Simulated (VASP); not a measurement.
A run of VASP 6.6.1 is set up as follows.

Contents of POSCAR:

```
V
1.0
   -1.4988666745      1.4988666745      1.4988666745
    1.4988666745     -1.4988666745      1.4988666745
    1.4988666745      1.4988666745     -1.4988666745
V
1
Direct
    0.0000000000      0.0000000000      0.0000000000
```

INCAR.step1

```
SYSTEM = V
PREC = Accurate ; ENCUT = 520
ISMEAR = -1 ; SIGMA = 0.05
LREAL = .False. ; LASPH = .True.
NELM = 150 ; ISPIN = 2
MAGMOM = 1.5 ; LMAXMIX = 4
NBANDS = 16 ; GGA = PE
ALGO = Normal ; EDIFF = 1E-4
LWAVE = .True. ; LCHARG = .False.
```

Contents of INCAR.step2:

```
SYSTEM = V
PREC = Accurate ; ENCUT = 520
EDIFF = 1E-8 ; ISMEAR = -1
SIGMA = 0.05 ; LREAL = .False.
LASPH = .True. ; NELM = 150
ALGO = Normal ; ISIF = 2
LWAVE = .False. ; LCHARG = .False.
ISPIN = 2 ; MAGMOM = 1.5
LORBIT = 11 ; LMAXMIX = 4
METAGGA = R2SCAN ; LMIXTAU = .True.
LEFG = .True. ; NBANDS = 16
ISTART = 1
```

File KPOINTS:

```
regular mesh
0
Gamma
  16 16 16
  0 0 0
```

Potentials or basis: VASP PAW PBE potentials, release 64 (V_sv).

Launch:

```bash
$ cat potpaw_PBE.64/V_sv/POTCAR > POTCAR
$ cp INCAR.step1 INCAR
$ mpirun -np 1 vasp_std > vasp.out
$ cp INCAR.step2 INCAR
$ mpirun -np 1 vasp_std > vasp.out
```

(1) What does it give for the pressure?

(2) Estimate the net moment.

Results:

(1) -1.9 GPa.

(2) 0.00 μB per cell.

Caveat: the moments typed at the start vanished in this run; the PAW data sets were made with another functional, which shifts forces and pressure a little.

The VASP run behind this needed 8.7 min on one MPI rank of Intel Xeon 8259CL. The host was shared with other jobs.
